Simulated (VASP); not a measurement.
Wanted: the native input for a VASP 6.6.1 run.

| Quantity | Value |
| --- | --- |
| Task | relaxation of cell and atoms |
| Functional | PBE |
| Potentials or basis | VASP PAW PBE potentials, release 64 (Li_sv, P) |
| Cutoff | 600 eV |
| k mesh | 12 × 12 × 6 |
| Occupations | gaussian, width 0.1 eV |
| Spin | no spin polarisation |
| Dipole correction | no |
| Further INCAR settings | ALGO = Normal; EDIFF = 1e-06; IBRION = 2; EDIFFG = -0.01; NSW = 100; ISIF = 3 |

The structure of LiP2 lies in POSCAR:

```
LiP2
1.0
    4.7334026559      0.0000000000      0.0000000000
   -2.3667013280      4.0992469464      0.0000000000
    0.0000000000      0.0000000000      7.8132259691
Li P
3 6
Direct
    0.0000000000      0.0000000000      0.0000000000
    0.0000000000      0.0000000000      0.3333333333
    0.0000000000      0.0000000000      0.6666666667
    0.5000000000      0.5000000000      0.8079235994
    0.5000000000      0.0000000000      0.1412569327
    0.0000000000      0.5000000000      0.4745902661
    0.5000000000      0.5000000000      0.5254097339
    0.0000000000      0.5000000000      0.1920764006
    0.5000000000      0.0000000000      0.8587430673
```

These files were run (other wordings do the same):

INCAR

```
SYSTEM = LiP2
PREC = Accurate ; ENCUT = 600
EDIFF = 1E-6 ; ISMEAR = 0
SIGMA = 0.1 ; LREAL = .False.
LASPH = .True. ; NELM = 80
ALGO = Normal ; ISIF = 3
LWAVE = .False. ; LCHARG = .False.
GGA = PE ; IBRION = 2
NSW = 100 ; EDIFFG = -0.01
```

KPOINTS

```
Automatic mesh
0
Gamma
  12 12 6
  0 0 0
```

Potentials or basis: VASP PAW PBE potentials, release 64 (Li_sv, P).

Run with:

```bash
$ cat potpaw_PBE.64/Li_sv/POTCAR potpaw_PBE.64/P/POTCAR > POTCAR
$ mpirun -np 1 vasp_std > vasp.out
```

Results of the run:

```json
{
 "Relaxed volume": "16.94 Å³/atom",
 "Relaxed cell": "a = 4.746 Å, b = 4.746 Å, c = 7.815 Å, α = 90.00°, β = 90.00°, γ = 120.00°",
 "Space group after relaxing (to 0.1 Å)": "P6_422 (No. 181)",
 "Energy gained by relaxing": "0.7 meV/atom",
 "Ionic steps": "6",
 "Pressure after relaxing": "0.0 GPa",
 "Largest force after relaxing": "0.010 eV/Å",
 "Band gap on the k mesh": "zero (an odd number of electrons rules out a gap without spin polarisation)"
}
```

Caveat: the cutoff is under 1.25 times the usual one of these potentials, so pressure, stress and relaxed cells hold a basis-set (Pulay) error; an odd number of electrons without spin polarisation forces a metal; a magnetic or distorted state may lie lower.

It took 21 min on 1 thread of Intel Xeon 6975P-C (shared host), peak memory 0.49 GiB.
